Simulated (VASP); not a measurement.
A run of VASP 6.6.1 is set up as follows.

The input POSCAR:

```
C
1.0
    1.2556695587      0.7249611578     10.3359979276
   -1.2556695587      0.7249611578     10.3359979276
    0.0000000000     -1.4499223155     10.3359979276
C
10
Direct
    0.0248178013      0.0248178013      0.0248178013
    0.9751821987      0.9751821987      0.9751821987
    0.1086959628      0.1086959628      0.1086959628
    0.8913040372      0.8913040372      0.8913040372
    0.1583685877      0.1583685877      0.1583685877
    0.8416314123      0.8416314123      0.8416314123
    0.3748531781      0.3748531781      0.3748531781
    0.6251468219      0.6251468219      0.6251468219
    0.4253325571      0.4253325571      0.4253325571
    0.5746674429      0.5746674429      0.5746674429
```

The input INCAR.step1:

```
  PREC = Accurate
  ENCUT = 880
  ISMEAR = 0
  SIGMA = 0.02
  LREAL = F
  LASPH = T
  NELM = 120
  NBANDS = 31
  GGA = PE
  ALGO = Normal
  EDIFF = 1E-5
  LWAVE = T
  LCHARG = F
  GGA_COMPAT = F
  KPAR = 8
```

File INCAR.step2:

```
  PREC = Accurate
  ENCUT = 880
  EDIFF = 1E-6
  ISMEAR = 0
  SIGMA = 0.02
  LREAL = F
  LASPH = T
  NELM = 120
  ALGO = Normal
  ISIF = 2
  LWAVE = F
  LCHARG = T
  METAGGA = R2SCAN
  LMIXTAU = T
  LVHAR = T
  NBANDS = 31
  ISTART = 1
  GGA_COMPAT = F
  KPAR = 8
```

Contents of KPOINTS:

```
Automatic mesh
0
Gamma
  12 12 12
```

Potentials or basis: VASP PAW PBE potentials, release 64 (C).

The run is started by

```sh
$ cat potpaw_PBE.64/C/POTCAR > POTCAR
$ cp INCAR.step1 INCAR
$ mpirun -np 8 vasp_std > vasp.out
$ cp INCAR.step2 INCAR
$ mpirun -np 8 vasp_std > vasp.out
```

Task: What does it give for the largest force?

Result: 0.004 eV/Å.

Task: Predict the pressure.

Result: 0.7 GPa.

Task: Estimate the band gap on the k mesh.

Result: 4.72 eV (least direct gap 5.60 eV).

Forces in eV/Å, atoms in the order of the input:
```
C    0.000  0.000 -0.002
C    0.000  0.000  0.002
C    0.000  0.000  0.002
C    0.000  0.000 -0.002
C    0.000  0.000  0.000
C    0.000  0.000  0.000
C    0.000  0.000  0.004
C    0.000  0.000 -0.004
C    0.000  0.000 -0.004
C    0.000  0.000  0.004
```

Caveat: the PAW data sets were made with another functional, which shifts forces and pressure a little. A k mesh can miss the band edges.

The r2SCAN single point behind this (10 atoms in its input) took 97 min of wall time on 8 MPI ranks of AMD EPYC 9R45 (Zen 5). The host was shared with other jobs, which can slow a run.
